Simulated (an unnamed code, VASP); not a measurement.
Two plane-wave programs on Sr2V

```xyz
3
Lattice="0.0000 4.0193 4.0193 4.0193 0.0000 4.0193 4.0193 4.0193 0.0000" Properties=species:S:1:pos:R:3 pbc="T T T"
Sr    2.0097    2.0097    2.0097
Sr    6.0290    6.0290    6.0290
V     0.0000    0.0000    0.0000
```

Change from the starting cell: species swapped into the Mg2Sn type (Fm-3m, No. 225).

Alike in both runs: functional PBE; k mesh 4 × 4 × 4; occupations gaussian, width 0.1 eV; collinear spin.

The unnamed code relaxed the structure, and its values are those at the end. VASP's run is a single point on that final structure, the one shown.

```csv
,VASP,unnamed code
version,VASP 6.6.1,unnamed code
potentials or method,"VASP PAW PBE potentials, release 64 (Sr_sv, V_sv)","scalar-relativistic, plane waves, PAW"
plane-wave cutoff (eV),520,420
valence electrons in the cell,33,33
```

The unnamed code gave:

- gap on the k mesh at the Fermi level (eV): none
- pressure (GPa): 0.1
- net moment per atom (μB): 1.68
- size of the moment on the site where the two differ most (μB): 3.62

Q: Estimate VASP's values.

A: gap on the k mesh at the Fermi level (eV): none; pressure (GPa): 0.1; net moment per atom (μB): 1.68; size of the moment on the site where the two differ most (μB): 3.17.

Site moments also hang on the region over which each program counts them. A gap of «none» marks a metal or a gap that the smearing closes.

How long it took:

- unnamed code: 17 s of wall time on 1 thread of an Arm Neoverse V2, started by `dft run input.yaml --threads 1 --pin off --max-ram 2560MiB --backend cpu --events-out ev --progress --plain --runs-dir out`.

Each run was timed once on a host shared with other jobs, which can slow it. The unnamed code's time covers its whole relaxation, of 7 steps. The unnamed code was a development build. These times show the scale of the cost.
